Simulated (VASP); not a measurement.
# Si (Fd-3m) in VASP: single point with PBE

Aim: the single point of Si with PBE.

Everything below comes from runs of VASP 6.6.1. Logs are shortened: lines on timing, memory, paths and dates and some standing lists are left out, and cuts for length are marked.

## 1. The cell of the first run

Symmetry: Fd-3m, No. 227, cubic system. Conventional cell: a = 5.470 Å, b = 5.470 Å, c = 5.470 Å, α = 90.00°, β = 90.00°, γ = 90.00°. Si (site symmetry -43m) has 4 Si at 2.37 Å within 3.1 Å.

## 2. Single point, PBE

INCAR reads:

```
SYSTEM = Si
ALGO = Normal
EDIFF = 1E-6
ENCUT = 500
GGA = PE
GGA_COMPAT = .FALSE.
ISIF = 2
ISMEAR = 0
LASPH = .TRUE.
LCHARG = .FALSE.
LREAL = .FALSE.
LWAVE = .FALSE.
NBANDS = 11
NELM = 120
PREC = Accurate
SIGMA = 0.01
```

KPOINTS reads:

```
k-points
0
G
  8 8 8
  0 0 0
```

POSCAR reads:

```
Si
1.0
    0.0000000000      2.7350468820      2.7350468820
    2.7350468820      0.0000000000      2.7350468820
    2.7350468820      2.7350468820      0.0000000000
Si
2
Direct
    0.7500000000      0.7500000000      0.7500000000
    0.5000000000      0.5000000000      0.5000000000
```

Potentials or basis: VASP PAW PBE potentials, release 64 (Si).

Run with:

```
cat potpaw_PBE.64/Si/POTCAR > POTCAR
mpirun -np 1 vasp_std > vasp.out
```

OUTCAR:

```text
SYSTEM = Si
   EDIFF = 1E-6
   ENCUT = 500
   GGA = PE
   ISIF = 2
   ISMEAR = 0
   LASPH = .TRUE.
   LREAL = .FALSE.
   NELM = 120
   PREC = Accurate

 ion  position               nearest neighbor table
   1  0.750  0.750  0.750-   2 2.37   2 2.37   2 2.37   2 2.37
   2  0.500  0.500  0.500-   1 2.37   1 2.37   1 2.37   1 2.37

  LATTYP: Found a face centered cubic cell.
 ALAT       =     5.4700937640

  Lattice vectors:

 A1 = (   0.0000000000,   2.7350468820,   2.7350468820)
 A2 = (   2.7350468820,   0.0000000000,   2.7350468820)
 A3 = (   2.7350468820,   2.7350468820,   0.0000000000)

Analysis of symmetry for initial positions (statically):
=====================================================================
 Subroutine PRICEL returns:
 Original cell was already a primitive cell.

 Routine SETGRP: Setting up the symmetry group for a
 face centered cubic supercell.

 Subroutine GETGRP returns: Found 48 space group operations
 (whereof 24 operations were pure point group operations)
 out of a pool of 48 trial point group operations.

The static configuration has the point symmetry T_d .
 The point group associated with its full space group is O_h .

Analysis of symmetry for dynamics (positions and initial velocities):
=====================================================================
 Subroutine PRICEL returns:
 Original cell was already a primitive cell.

 Routine SETGRP: Setting up the symmetry group for a
 face centered cubic supercell.

 Subroutine GETGRP returns: Found 48 space group operations
 (whereof 24 operations were pure point group operations)
 out of a pool of 48 trial point group operations.

The dynamic configuration has the point symmetry T_d .
 The point group associated with its full space group is O_h .

 Subroutine INISYM returns: Found 48 space group operations
 (whereof 24 operations are pure point group operations),
 and found     1 'primitive' translations

----------------------------------------------------------------------------------------

                                     Primitive cell

  volume of cell :      40.9189

  direct lattice vectors                    reciprocal lattice vectors
     0.000000000  2.735046882  2.735046882    -0.182812223  0.182812223  0.182812223
     2.735046882  0.000000000  2.735046882     0.182812223 -0.182812223  0.182812223
     2.735046882  2.735046882  0.000000000     0.182812223  0.182812223 -0.182812223

  length of vectors
     3.867940394  3.867940394  3.867940394     0.316640058  0.316640058  0.316640058

  position of ions in fractional coordinates (direct lattice)
     0.750000000  0.750000000  0.750000000
     0.500000000  0.500000000  0.500000000

  ion indices of the primitive-cell ions
   primitive index   ion index
                 1           1
                 2           2

----------------------------------------------------------------------------------------

 KPOINTS: k-points

Automatic generation of k-mesh.
 Grid dimensions read from file:
 generate k-points for:    8    8    8

 Generating k-lattice:

  Cartesian coordinates                     Fractional coordinates (reciprocal lattice)
    -0.022851528  0.022851528  0.022851528     0.125000000  0.000000000  0.000000000
     0.022851528 -0.022851528  0.022851528     0.000000000  0.125000000  0.000000000
     0.022851528  0.022851528 -0.022851528     0.000000000  0.000000000  0.125000000

  Length of vectors
     0.039580007  0.039580007  0.039580007

  Shift w.r.t. Gamma in fractional coordinates (k-lattice)
     0.000000000  0.000000000  0.000000000

 Subroutine IBZKPT returns following result:
 ===========================================

 Found     29 irreducible k-points:

 Following reciprocal coordinates:
            Coordinates               Weight
  0.000000  0.000000  0.000000      1.000000
  0.125000  0.000000  0.000000      8.000000
  0.250000  0.000000  0.000000      8.000000
  0.375000  0.000000  0.000000      8.000000
  0.500000  0.000000  0.000000      4.000000
  0.125000  0.125000  0.000000      6.000000
[... 16 lines left out ...]
  0.500000  0.250000  0.125000     48.000000
 -0.375000  0.250000  0.125000     24.000000
 [... further k-points ...]
   k-points           NKPTS =     29   k-points in BZ     NKDIM =     29   number of bands    NBANDS=     11
   number of dos      NEDOS =    301   number of ions     NIONS =      2
   total plane-waves  NPLWV =  21952
   dimension x,y,z NGX =    28 NGY =   28 NGZ =   28
   dimension x,y,z NGXF=    56 NGYF=   56 NGZF=   56
   ions per type =               2
   NGX,Y,Z   is equivalent  to a cutoff of  12.03, 12.03, 12.03 a.u.
   NGXF,Y,Z  is equivalent  to a cutoff of  24.07, 24.07, 24.07 a.u.
 SYSTEM =  Si
   PREC   = accura    normal or accurate (medium, high low for compatibility)
   ISTART =      0    job   : 0-new  1-cont  2-samecut
   ICHARG =      2    charge: 1-file 2-atom 10-const
   ISPIN  =      1    spin polarized calculation?
   LNONCOLLINEAR =      F non collinear calculations
   LSORBIT =      F    spin-orbit coupling
   LASPH  =      T    aspherical Exc in radial PAW
   ENCUT  =  500.0 eV  36.75 Ry    6.06 a.u.   7.05  7.05  7.05*2*pi/ulx,y,z
   NELM   =    120;   NELMIN=  2; NELMDL= -5     # of ELM steps
   EDIFF  = 0.1E-05   stopping-criterion for ELM
   LREAL  =      F    real-space projection
   EDIFFG = 0.1E-04   stopping-criterion for IOM
   NSW    =      0    number of steps for IOM
   IBRION =     -1    ionic relax: 0-MD 1-quasi-New 2-CG
   NFREE  =      0    steps in history (QN), initial steepest desc. (CG)
   ISIF   =      2    stress and relaxation
   ISYM   =      2    0-nonsym 1-usesym 2-fastsym
   POTIM  = 0.5000    time-step for ionic-motion
   TEBEG  =    0.0;   TEEND  =   0.0 temperature during run
   PSTRESS=    0.0 pullay stress
   NELECT =       8.0000    total number of electrons
   NUPDOWN=      -1.0000    fix difference up-down
   EMIN   =  10.00;   EMAX   =-10.00  energy-range for DOS
   EFERMI =   0.00;   METHOD = LEGACY
   ISMEAR =     0;   SIGMA  =   0.01  broadening in eV -4-tet -1-fermi 0-gaus
   EFERMI_NEDOS =   21; number of points for ismear=-14 and -15
   IALGO  =     38    algorithm
   IMIX   =      4    mixing-type and parameters
     AMIX     =   0.40;   BMIX     =  1.00
     AMIX_MAG =   1.60;   BMIX_MAG =  1.00
  volume/ion in A,a.u.               =      20.46       138.07
  Fermi-wavevector in a.u.,A,eV,Ry     =   0.950160  1.795542 12.283393  0.902804
  Thomas-Fermi vector in A             =   2.078511
   LORBIT       =      0    0 simple, 1 ext, 2 COOP (PROOUT), +10 PAW based schemes
   GGA     = PE    functional components
   LHFCALC =     F    Hartree Fock is set to
   AEXX    =    0.0000 exact exchange contribution
   IVDW    =     0    specifies the selected vdW correction
   LEPSILON=     F    determine dielectric tensor
   LRPA    =     F    only Hartree local field effects (RPA)
 non-spin polarized calculation
 Gauss-broadening in eV      SIGMA  =   0.01
  energy-cutoff  :      500.00
  volume of cell :       40.92
 maximum number of plane-waves:      1056
   NGX = 15   NGY = 15   NGZ = 15

 number of electron       8.0000000 magnetization

 Free energy of the ion-electron system (eV)
  ---------------------------------------------------
  ext. energy  EPLUGINS =         0.00000000
  ---------------------------------------------------
  free energy    TOTEN  =       -10.84606292 eV

  energy without entropy =      -10.84606292  energy(sigma->0) =      -10.84606292

 E-fermi :   5.7218     XC(G=0):  -9.3237

 val. band max:        5.6098993561   @ k =   0.0000   0.0000   0.0000
 cond. band min:       6.2610692560   @ k =   0.3750   0.3750   0.0000
 fundamental gap:      0.6511698999
 Fermi energy:         5.7217630605

 k-point     1 :       0.0000    0.0000    0.0000
  band No.  band energies     occupation
      1      -6.2000      2.00000
      2       5.6099      2.00000
      3       5.6099      2.00000
      4       5.6099      2.00000
      5       8.1660      0.00000
      6       8.1660      0.00000
      7       8.1660      0.00000
      8       8.7353      0.00000
      9      13.3181      0.00000
     10      13.3181      0.00000
     11      13.4840      0.00000

 k-point     2 :       0.1250    0.0000    0.0000
  band No.  band energies     occupation
      1      -5.9996      2.00000
      2       4.0193      2.00000
      3       5.3277      2.00000
      4       5.3277      2.00000
      5       8.0505      0.00000
      6       8.5812      0.00000
      7       8.5812      0.00000
      8      10.1363      0.00000
      9      12.8455      0.00000
     10      12.8455      0.00000
     11      14.2594      0.00000

 k-point     3 :       0.2500    0.0000    0.0000
  band No.  band energies     occupation
      1      -5.4156      2.00000
      2       1.7249      2.00000
      3       4.8653      2.00000
      4       4.8653      2.00000
      5       7.5665      0.00000
      6       9.0991      0.00000
      7       9.0991      0.00000
      8      12.3549      0.00000
      9      12.7963      0.00000
     10      12.7963      0.00000
     11      14.5369      0.00000

 k-point     4 :       0.3750    0.0000    0.0000
  band No.  band energies     occupation
      1      -4.5417      2.00000
      2      -0.2583      2.00000
      3       4.5427      2.00000
      4       4.5427      2.00000
      5       7.2019      0.00000
      6       9.0626      0.00000
      7       9.0626      0.00000
      8      13.4453      0.00000
      9      14.1472      0.00000
     10      14.1472      0.00000
     11      15.1157      0.00000
[... 239 lines left out ...]
 k-point    22 :       0.3750    0.2500    0.1250
  band No.  band energies     occupation
      1      -4.8959      2.00000
      2       1.3423      2.00000
      3       2.9597      2.00000
      4       4.2106      2.00000
      5       8.0526      0.00000
      6       9.4342      0.00000
      7       9.8129      0.00000
      8      11.0486      0.00000
      9      13.3202      0.00000
     10      15.7104      0.00000
     11      16.5702      0.00000

 k-point    23 :       0.5000    0.2500    0.1250
  band No.  band energies     occupation
      1      -4.0271      2.00000
      2      -0.1762      2.00000
      3       2.3558      2.00000
      4       3.7236      2.00000
      5       8.4736      0.00000
      6       9.1387      0.00000
      7      10.5861      0.00000
      8      11.4862      0.00000
      9      14.5377      0.00000
     10      15.2331      0.00000
     11      17.5090      0.00000

 k-point    24 :      -0.3750    0.2500    0.1250
  band No.  band energies     occupation
      1      -3.3935      2.00000
      2      -1.0949      2.00000
      3       2.2244      2.00000
      4       3.5008      2.00000
      5       8.6320      0.00000
      6       8.7564      0.00000
      7      11.4545      0.00000
      8      12.6743      0.00000
      9      12.9140      0.00000
     10      16.1152      0.00000
     11      17.1583      0.00000

 [... further k-points ...]
[... 5 lines left out ...]
  --------------------------------------------------------------------------------------
  -------------------------------------------------------------------------------------
  Total       -0.0165896     -0.0165896     -0.0165896     -0.0000000      0.0000000     -0.0000000
  in kB       -0.6495632     -0.6495632     -0.6495632     -0.0000000      0.0000000     -0.0000000
  external PRESSURE =      -0.6495632 kB  Pullay stress =       0.0000000 kB

 VOLUME and BASIS-vectors are now :
 -----------------------------------------------------------------------------
  energy-cutoff  :      500.00
  volume of cell :       40.92
      direct lattice vectors                 reciprocal lattice vectors
     0.000000000  2.735046882  2.735046882    -0.182812223  0.182812223  0.182812223
     2.735046882  0.000000000  2.735046882     0.182812223 -0.182812223  0.182812223
     2.735046882  2.735046882  0.000000000     0.182812223  0.182812223 -0.182812223

 POSITION                                       TOTAL-FORCE (eV/Angst)
 -----------------------------------------------------------------------------------
      4.10257      4.10257      4.10257        -0.000000     -0.000000     -0.000000
      2.73505      2.73505      2.73505         0.000000      0.000000      0.000000
 -----------------------------------------------------------------------------------
    total drift:                               -0.000000      0.000000     -0.000000

  FREE ENERGIE OF THE ION-ELECTRON SYSTEM (eV)
  ---------------------------------------------------
  free  energy   TOTEN  =       -10.8460629179 eV

  energy  without entropy=      -10.8460629179  energy(sigma->0) =      -10.84606292
```

Run time: 10 s. Hardware: 1 thread of Intel Xeon 6975P-C, shared host; peak memory 0.15 GiB.

What came out:

```yaml
Free_energy: -10.8461 eV
Pressure: -0.1 GPa
Band_gap_on_the_k_mesh: 0.65 eV, indirect (least direct gap 2.56 eV)
```

A k mesh can miss the band edges.
